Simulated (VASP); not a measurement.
CdRuC4N4, 10 atoms in the cell. The structure is cubic, space group P-43m (No. 215). Conventional cell: a = 6.222 Å, b = 6.222 Å, c = 6.222 Å, α = 90.00°, β = 90.00°, γ = 90.00°. Within 2.9 Å of Cd (site symmetry -43m) lie 4 C at 2.22 Å. Within 2.6 Å of Ru (site symmetry -43m) lie 4 N at 1.99 Å. C (site symmetry 3m) has 1 N at 1.17 Å within 1.6 Å. N (site symmetry 3m) has 1 C at 1.17 Å within 1.6 Å. 

| Item | Value |
| --- | --- |
| Program | VASP 6.6.1 |
| Task | single point |
| Functional | PBE |
| Potentials or basis | VASP PAW PBE potentials, release 64 (Cd, Ru_pv, C, N) |
| Cutoff | 520 eV |
| k mesh | 6 × 6 × 6 |
| Occupations | gaussian, width 0.1 eV |
| Spin | collinear spin, ferromagnetic start |
| Starting moments | [0.0, 1.08, 0.0, 0.0, 0.0, 0.0, 0.0, 0.0, 0.0, 0.0] μB |
| Dipole correction | no |
| Further INCAR settings | ALGO = Normal; EDIFF = 1e-06; NBANDS = 46 |

Potentials or basis: VASP PAW PBE potentials, release 64 (Cd, Ru_pv, C, N).

Run with:

```sh
$ cat potpaw_PBE.64/Cd/POTCAR potpaw_PBE.64/Ru_pv/POTCAR potpaw_PBE.64/C/POTCAR potpaw_PBE.64/N/POTCAR > POTCAR
$ mpirun -np 1 vasp_std > vasp.out
```

Hardware: 1 thread of Oxide Virtual Turin-like Processor, on a shared host.

**Question.** Estimate the wall time of this run.

**Answer.** Wall time 11 min on 1 thread of Oxide Virtual Turin-like Processor, with other jobs on the host, peak memory 0.59 GiB. Counts: scf iterations 17, k points 20.
